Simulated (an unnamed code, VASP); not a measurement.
## W: VASP beside the unnamed code

Contents of INCAR:

```
SYSTEM = W
ALGO = Fast
EDIFF = 1E-6
ENCUT = 520
GGA = PS
ISIF = 2
ISMEAR = 0
LASPH = .TRUE.
LCHARG = .FALSE.
LREAL = .FALSE.
LWAVE = .FALSE.
NBANDS = 13
NELM = 60
PREC = Accurate
SIGMA = 0.15
```

KPOINTS

```
k-points
0
G
  26 26 26
  0 0 0
```

The input POSCAR:

```
W
1.0
   -1.5298647342      1.5298647342      1.6008378405
    1.5298647342     -1.5298647342      1.6008378405
    1.5298647342      1.5298647342     -1.6008378405
W
1
Direct
    0.0000000000      0.0000000000      0.0000000000
```

Input for the unnamed code:

```yaml
crystal:
  lattice:
    - [-1.5298647342, 1.5298647342, 1.6008378405]
    - [1.5298647342, -1.5298647342, 1.6008378405]
    - [1.5298647342, 1.5298647342, -1.6008378405]
  atoms:
    - { symbol: W, position: [0.0, 0.0, 0.0] }
basis:
  ecutwfc: 420
kpoints:
  mp_grid: { grid: [26, 26, 26] }
hamiltonian:
  xc: pbesol
scf:
  occupations: { method: gaussian, width: 0.15 }
output:
  forces: true
  stress: true
  eigenvalues: true
```

Change from the starting cell: strain -0.030 along x and y, +0.015 along z, atoms carried along.

Alike in both runs: task single point; functional PBEsol; k mesh 26 × 26 × 26; occupations gaussian, width 0.15 eV; no spin polarisation.

|  | VASP | unnamed code |
| --- | --- | --- |
| version | VASP 6.6.1 | unnamed code |
| potentials or method | VASP PAW PBE potentials, release 64 (W_sv) | scalar-relativistic, plane waves, PAW |
| plane-wave cutoff (eV) | 520 | 420 |
| valence electrons in the cell | 14 | 14 |

VASP gave:

```
gap on the k mesh at the Fermi level (eV)                     : none
pressure (GPa)                                                : 17.6
traceless stress, the component that is largest in VASP (GPa) : -10.76
```

Task: What did the unnamed code give for the same quantities?

Result: gap on the k mesh at the Fermi level (eV): none; pressure (GPa): 16.6; traceless stress, the component that is largest in VASP (GPa): -10.75.

VASP's potentials were made for PBE, not for PBEsol. A gap of «none» marks a metal or a gap that the smearing closes.

Spin-orbit coupling is off throughout.

Cost of the runs:

|  | VASP | unnamed code |
| --- | --- | --- |
| wall time | not given | 15 s |
| run on | 1 core | 2 threads |
| processor | Intel Xeon 8259CL | Intel Xeon at 2.5 GHz (Skylake/Cascade Lake) |
| launch command | `mpirun -np 1 vasp_std > vasp.out` | `dft run input.yaml --threads 2 --pin off --max-ram 5120MiB --backend cpu --events-out ev --progress --plain --runs-dir out` |

Each run was timed once on a shared host, so it is rough. A time includes anything else that the run computed. The unnamed code was a development build. These times show the scale of the cost.
